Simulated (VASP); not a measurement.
# Si2Mo (I4/mmm) in VASP: vibrations by perturbation theory with PBE

Aim: the vibrations by perturbation theory of Si2Mo with PBE.

All numbers are computed with VASP 6.6.1; they aren't measurements. Logs are shortened: lines on timing, memory, paths and dates and some standing lists are left out, and cuts for length are marked.

### 1 The cell of the first run

Symmetry: I4/mmm, No. 139, tetragonal system. Conventional cell: a = 3.200 Å, b = 3.200 Å, c = 7.861 Å, α = 90.00°, β = 90.00°, γ = 90.00°. Si (site symmetry 4mm) has 9 Si at 2.59 to 3.20 Å and 5 Mo at 2.61 to 2.63 Å within 3.4 Å. Mo (site symmetry 4/mmm) has 10 Si at 2.61 to 2.63 Å and 4 Mo at 3.20 Å within 3.4 Å.

### 2 Vibrations by perturbation theory, PBE

File INCAR:

```
SYSTEM = Si2Mo
  PREC = Accurate
  ENCUT = 520
  EDIFF = 1E-8
  ISMEAR = 1
  SIGMA = 0.2
  LREAL = .False.
  LASPH = .True.
  NELM = 100
  ALGO = Normal
  ISIF = 2
  LWAVE = .False.
  LCHARG = .False.
  GGA = PE
  NBANDS = 18
  IBRION = 8
  NSW = 1
```

File KPOINTS:

```
Automatic mesh
0
Gamma
  12 12 12
  0 0 0
```

File POSCAR:

```
Si2Mo
1.0
   -1.6000000000      1.6000000000      3.9305000000
    1.6000000000     -1.6000000000      3.9305000000
    1.6000000000      1.6000000000     -3.9305000000
Si Mo
2 1
Direct
    0.3349538831      0.3349538831      0.0000000000
    0.6650461169      0.6650461169      0.0000000000
    0.0000000000      0.0000000000      0.0000000000
```

Potentials or basis: VASP PAW PBE potentials, release 64 (Si, Mo_sv).

On the command line:

```sh
cat potpaw_PBE.64/Si/POTCAR potpaw_PBE.64/Mo_sv/POTCAR > POTCAR
mpirun -np 1 vasp_std > vasp.out
```

OUTCAR:

```text
SYSTEM = Si2Mo
   PREC = Accurate
   ENCUT = 520
   EDIFF = 1E-8
   ISMEAR = 1
   LREAL = .False.
   LASPH = .True.
   NELM = 100
   ISIF = 2
   GGA = PE
   IBRION = 8
   NSW = 1

 ion  position               nearest neighbor table
   1  0.335  0.335  0.000-   2 2.59   3 2.61   3 2.61   3 2.61   3 2.61   2 2.63   2 2.63   2 2.63
                             2 2.63   3 2.63
   2  0.665  0.665  0.000-   1 2.59   3 2.61   3 2.61   3 2.61   3 2.61   1 2.63   1 2.63   1 2.63
                             1 2.63   3 2.63
   3  0.000  0.000  0.000-   2 2.61   2 2.61   2 2.61   1 2.61   2 2.61   1 2.61   1 2.61   1 2.61
                             1 2.63   2 2.63

  LATTYP: Found a body centered tetragonal cell.
 ALAT       =     3.2000000000
 C/A-ratio  =     2.4565625000

  Lattice vectors:

 A1 = (  -1.6000000000,   1.6000000000,   3.9305000000)
 A2 = (   1.6000000000,  -1.6000000000,   3.9305000000)
 A3 = (   1.6000000000,   1.6000000000,  -3.9305000000)

Analysis of symmetry for initial positions (statically):
=====================================================================
 Subroutine PRICEL returns:
 Original cell was already a primitive cell.

 Routine SETGRP: Setting up the symmetry group for a
 body centered tetragonal supercell.

 Subroutine GETGRP returns: Found 16 space group operations
 (whereof 16 operations were pure point group operations)
 out of a pool of 16 trial point group operations.

The static configuration has the point symmetry D_4h.

Analysis of symmetry for dynamics (positions and initial velocities):
=====================================================================
 Subroutine PRICEL returns:
 Original cell was already a primitive cell.

 Routine SETGRP: Setting up the symmetry group for a
 body centered tetragonal supercell.

 Subroutine GETGRP returns: Found 16 space group operations
 (whereof 16 operations were pure point group operations)
 out of a pool of 16 trial point group operations.

The dynamic configuration has the point symmetry D_4h.

 Subroutine INISYM returns: Found 16 space group operations
 (whereof 16 operations are pure point group operations),
 and found     1 'primitive' translations

----------------------------------------------------------------------------------------

                                     Primitive cell

  volume of cell :      40.2483

  direct lattice vectors                    reciprocal lattice vectors
    -1.600000000  1.600000000  3.930500000     0.000000000  0.312500000  0.127210279
     1.600000000 -1.600000000  3.930500000     0.312500000  0.000000000  0.127210279
     1.600000000  1.600000000 -3.930500000     0.312500000  0.312500000  0.000000000

  length of vectors
     4.535287229  4.535287229  4.535287229     0.337399918  0.337399918  0.441941738

  position of ions in fractional coordinates (direct lattice)
     0.334953883  0.334953883  0.000000000
     0.665046117  0.665046117  0.000000000
     0.000000000  0.000000000  0.000000000

  ion indices of the primitive-cell ions
   primitive index   ion index
                 1           1
                 2           2
                 3           3

----------------------------------------------------------------------------------------

 KPOINTS: Automatic mesh

[... 102 lines left out ...]
 maximum number of plane-waves:      1112
 NGX is ok and might be reduce to    36

--------------------------------------- Ionic step        1  -------------------------------------------

 number of electron      22.0000000 magnetization

 Free energy of the ion-electron system (eV)
  ---------------------------------------------------
  ext. energy  EPLUGINS =         0.00000000
  ---------------------------------------------------
  free energy    TOTEN  =       -23.25635015 eV

  energy without entropy =      -23.25643438  energy(sigma->0) =      -23.25637822

 E-fermi :  12.2567     XC(G=0): -12.4267

 val. band max:       12.2134506675   @ k =  -0.4167   0.5000   0.3333
 cond. band min:      12.2651074234   @ k =   0.0833  -0.0000   0.0000
 fundamental gap:      0.0516567559
 Fermi energy:        12.2566780048

 k-point     1 :       0.0000    0.0000    0.0000
  band No.  band energies     occupation
      1     -48.4641      2.00000
      2     -22.6172      2.00000
      3     -22.5374      2.00000
      4     -22.5374      2.00000
      5      -1.1661      2.00000
      6       5.8686      2.00000
[... 481 lines left out ...]
      5       1.7706      2.00000
      6       4.2940      2.00000
[... 10 lines left out ...]
     17      19.5767      0.00000
     18      20.4564      0.00000

 [... further k-points ...]

------------------------ aborting loop because EDIFF is reached ----------------------------------------

  FORCE on cell =-STRESS in cart. coord.  units (eV):
  Direction    XX          YY          ZZ          XY          YZ          ZX
  --------------------------------------------------------------------------------------
  -------------------------------------------------------------------------------------
  Total        0.7616069      0.7616069      0.4665285      0.0000000     -0.0000000      0.0000000
  in kB       30.3175199     30.3175199     18.5712447      0.0000000     -0.0000000      0.0000000
  external PRESSURE =      26.4020948 kB  Pullay stress =       0.0000000 kB

 VOLUME and BASIS-vectors are now :
 -----------------------------------------------------------------------------
  energy-cutoff  :      520.00
  volume of cell :       40.25
      direct lattice vectors                 reciprocal lattice vectors
    -1.600000000  1.600000000  3.930500000     0.000000000  0.312500000  0.127210279
     1.600000000 -1.600000000  3.930500000     0.312500000  0.000000000  0.127210279
     1.600000000  1.600000000 -3.930500000     0.312500000  0.312500000  0.000000000

 POSITION                                       TOTAL-FORCE (eV/Angst)
 -----------------------------------------------------------------------------------
      0.00000      0.00000      2.63307         0.000000      0.000000     -0.005080
      0.00000      0.00000      5.22793        -0.000000     -0.000000      0.005080
      0.00000      0.00000      0.00000        -0.000000     -0.000000      0.000000
 -----------------------------------------------------------------------------------
    total drift:                               -0.000000     -0.000000      0.000000

  FREE ENERGIE OF THE ION-ELECTRON SYSTEM (eV)
  ---------------------------------------------------
  free  energy   TOTEN  =       -23.2563501496 eV

  energy  without entropy=      -23.2564343751  energy(sigma->0) =      -23.25637822

[... ionic steps 2 to 9 ...]

--------------------------------------- Ionic step       10  -------------------------------------------

------------------------ aborting loop because EDIFF is reached ----------------------------------------

[... ionic steps 11 to 11 ...]

--------------------------------------- Ionic step       12  -------------------------------------------

 Free energy of the ion-electron system (eV)
  ---------------------------------------------------
  ---------------------------------------------------
  free energy    TOTEN  =        -0.62313090 eV

  energy without entropy =       -0.62313091

------------------------ aborting loop because EDIFF is reached ----------------------------------------

 INTERNAL STRAIN TENSOR  FOR ION    3  DIRECTION 3   (eV/Angst):
 -----------------------------------------------------------------------------
     0.00470  0.00000  0.00000
     0.00000  0.00470 -0.00000
     0.00000 -0.00000  0.00223

 INTERNAL STRAIN TENSOR FOR ION    3 for displacements in x,y,z  (eV/Angst):
          X           Y           Z          XY          YZ          ZX
  --------------------------------------------------------------------------------
  x     0.00000     0.00000     0.00000     0.00000     0.00000     0.00000
  y     0.00000     0.00000     0.00000     0.00000     0.00000     0.00000
  z     0.00000     0.00000     0.00000     0.00000     0.00000     0.00000

 SECOND DERIVATIVES (NOT SYMMETRIZED)
 ------------------------------------
               1X          1Y          1Z          2X          2Y          2Z          3X          3Y          3Z
  1X    -8.018096    0.000000    0.000000    3.100744    0.000000    0.000000    4.917352    0.000000    0.000000
  1Y     0.000000   -8.018096    0.000000    0.000000    3.100744   -0.000000    0.000000    4.917352    0.000000
  1Z     0.000000    0.000000  -12.640303    0.000000    0.000000    6.174646    0.000000    0.000000    6.465657
  2X     3.100744    0.000000    0.000000   -8.018096    0.000000    0.000000    4.917352    0.000000    0.000000
  2Y     0.000000    3.100744   -0.000000    0.000000   -8.018096    0.000000    0.000000    4.917352    0.000000
  2Z     0.000000    0.000000    6.174646    0.000000    0.000000  -12.640303    0.000000    0.000000    6.465657
  3X     4.919828    0.000000    0.000000    4.919828    0.000000    0.000000   -9.839657    0.000000    0.000000
  3Y     0.000000    4.919828    0.000000    0.000000    4.919828    0.000000    0.000000   -9.839657    0.000000
  3Z     0.000000    0.000000    6.464941    0.000000    0.000000    6.464941    0.000000   -0.000000  -12.929883

 Eigenvectors and eigenvalues of the dynamical matrix
 ----------------------------------------------------

   1 f  =   12.795729 THz    80.397936 2PiTHz  426.819576 cm-1    52.918859 meV
             X         Y         Z           dx          dy          dz
      0.000000  0.000000  2.633072    -0.000000    0.000000    0.707107
      0.000000  0.000000  5.227928     0.000000   -0.000000   -0.707107
      0.000000  0.000000  0.000000    -0.000000   -0.000000    0.000000
[... 43 lines left out ...]
   9 f/i=    0.001001 THz     0.006289 2PiTHz    0.033386 cm-1     0.004139 meV
             X         Y         Z           dx          dy          dz
      0.000000  0.000000  2.633072    -0.392452   -0.175146    0.000000
      0.000000  0.000000  5.227928    -0.392452   -0.175146   -0.000000
      0.000000  0.000000  0.000000    -0.725170   -0.323634    0.000000

--------------------------------------------------------------------------------------------------------

 ELASTIC MODULI CONTR FROM IONIC RELAXATION (kBar)
 Direction    XX          YY          ZZ          XY          YZ          ZX
 --------------------------------------------------------------------------------
 XX         -17.3504    -17.3504    -27.7683      0.0000      0.0000      0.0000
 YY         -17.3504    -17.3504    -27.7683      0.0000      0.0000      0.0000
 ZZ         -27.7683    -27.7683    -44.4415      0.0000      0.0000      0.0000
 XY           0.0000      0.0000      0.0000      0.0000      0.0000      0.0000
 YZ           0.0000      0.0000      0.0000      0.0000    -32.5952      0.0000
 ZX           0.0000      0.0000      0.0000      0.0000      0.0000    -13.2415
 --------------------------------------------------------------------------------
```

Run time: 14 min. Hardware: 1 thread of Intel Xeon 6975P-C (Granite Rapids), shared host; peak memory 0.8 GiB.

What came out:

| Item | Value |
| --- | --- |
| Highest phonon frequency at Γ | 427 cm⁻¹ |

Phonon frequencies in cm⁻¹ (negative: imaginary):
```csv
q point,frequencies
"(0.000, 0.000, 0.000)",0 0 0 275 275 315 328 328 427
```

Caveat: the cell stands under pressure or tension, which shifts response properties.
